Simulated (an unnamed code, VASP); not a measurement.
One calculation of C6F, two programs

Contents of INCAR:

```
SYSTEM = C6F
PREC = Accurate
ENCUT = 520
EDIFF = 1E-6
ISMEAR = 0
SIGMA = 0.1
LREAL = .False.
LASPH = .True.
NELM = 60
ALGO = Normal
ISIF = 2
LWAVE = .False.
LCHARG = .False.
LDIPOL = .True.
IDIPOL = 3
DIPOL = 0.5 0.5 0.303
GGA = PE
NBANDS = 44
```

The input KPOINTS:

```
regular mesh
0
Gamma
  6 3 1
  0 0 0
```

Contents of POSCAR:

```
C6F
1.0
    4.9326910638      0.0000000000      0.0000000000
   -1.2331727660      8.7858796651      0.0000000000
    0.0000000000      0.0000000000     22.7907133841
C F
12 2
Direct
    0.0197005045      0.0788020181      0.1755100831
    0.5197005045      0.0788020181      0.1755100831
    0.2746256306      0.0985025226      0.2058124647
    0.7746256306      0.0985025226      0.2058124647
    0.2844758829      0.1379035317      0.2664172279
    0.7844758829      0.1379035317      0.2664172279
    0.0392967069      0.1571967486      0.2959398808
    0.5392967069      0.1571967486      0.2959398808
    0.0496769807      0.1987213712      0.3592739175
    0.5496769807      0.1987213712      0.3592739175
    0.3040736564      0.2163109051      0.3857147091
    0.8040736564      0.2163109051      0.3857147091
    0.3040736564      0.1161080277      0.4348575324
    0.3040736564      0.3165137826      0.4348575324
```

Input for the unnamed code:

```yaml
crystal:
  lattice:
    - [4.9326910638, 0.0, 0.0]
    - [-1.233172766, 8.7858796651, 0.0]
    - [0.0, 0.0, 22.7907133841]
  atoms:
    - { symbol: C, position: [0.0197005045, 0.0788020181, 0.1755100831] }
    - { symbol: C, position: [0.5197005045, 0.0788020181, 0.1755100831] }
    - { symbol: C, position: [0.2746256306, 0.0985025226, 0.2058124647] }
    - { symbol: C, position: [0.7746256306, 0.0985025226, 0.2058124647] }
    - { symbol: C, position: [0.2844758829, 0.1379035317, 0.2664172279] }
    - { symbol: C, position: [0.7844758829, 0.1379035317, 0.2664172279] }
    - { symbol: C, position: [0.0392967069, 0.1571967486, 0.2959398808] }
    - { symbol: C, position: [0.5392967069, 0.1571967486, 0.2959398808] }
    - { symbol: C, position: [0.0496769807, 0.1987213712, 0.3592739175] }
    - { symbol: C, position: [0.5496769807, 0.1987213712, 0.3592739175] }
    - { symbol: C, position: [0.3040736564, 0.2163109051, 0.3857147091] }
    - { symbol: C, position: [0.8040736564, 0.2163109051, 0.3857147091] }
    - { symbol: F, position: [0.3040736564, 0.1161080277, 0.4348575324] }
    - { symbol: F, position: [0.3040736564, 0.3165137826, 0.4348575324] }
basis:
  ecutwfc: 420
kpoints:
  mp_grid: { grid: [6, 3, 1] }
hamiltonian:
  xc: pbe
  pseudopotentials: { kind: paw, paw: { folder: soft_1 } }
scf:
  occupations: { method: gaussian, width: 0.1 }
output:
  forces: true
  eigenvalues: true
efield:
  axis: 3
  dipole_correction: true
  ramp_width: 0.04
```

Alike in both runs: task single point; functional PBE; k mesh 6 × 3 × 1; occupations gaussian, width 0.1 eV; no spin polarisation.

|  | VASP | unnamed code |
| --- | --- | --- |
| version | VASP 6.6.1 | unnamed code |
| potentials or method | VASP PAW PBE potentials, release 64 (C, F) | scalar-relativistic, plane waves, PAW |
| plane-wave cutoff (eV) | 520 | 420 |
| valence electrons in the cell | 62 | 62 |

The unnamed code gave:

| Item | Value |
| --- | --- |
| gap on the k mesh at the Fermi level (eV) | none |
| rms of the force components (eV/Å) | 2.466 |

**Question.** Which values does VASP return?

**Answer.** gap on the k mesh at the Fermi level (eV): none; rms of the force components (eV/Å): 2.451.

Atom by atom the forces differ by 0.094 eV/Å (rms over components). A gap of «none» marks a metal or a gap that the smearing closes.

How long it took:

|  | unnamed code | VASP |
| --- | --- | --- |
| wall time | 59 s | not given |
| run on | 1 thread | 1 core |
| processor | Arm Neoverse V2 | Intel Xeon 6975P-C (Granite Rapids) |
| launch command | `dft run input.yaml --threads 1 --pin off --max-ram 3072MiB --backend cpu --events-out ev --progress --plain --runs-dir out` | `mpirun -np 1 vasp_std > vasp.out` |

Each run was timed once on a shared host, so it is rough. A run may also have computed things that aren't shown. The unnamed code was a development build.
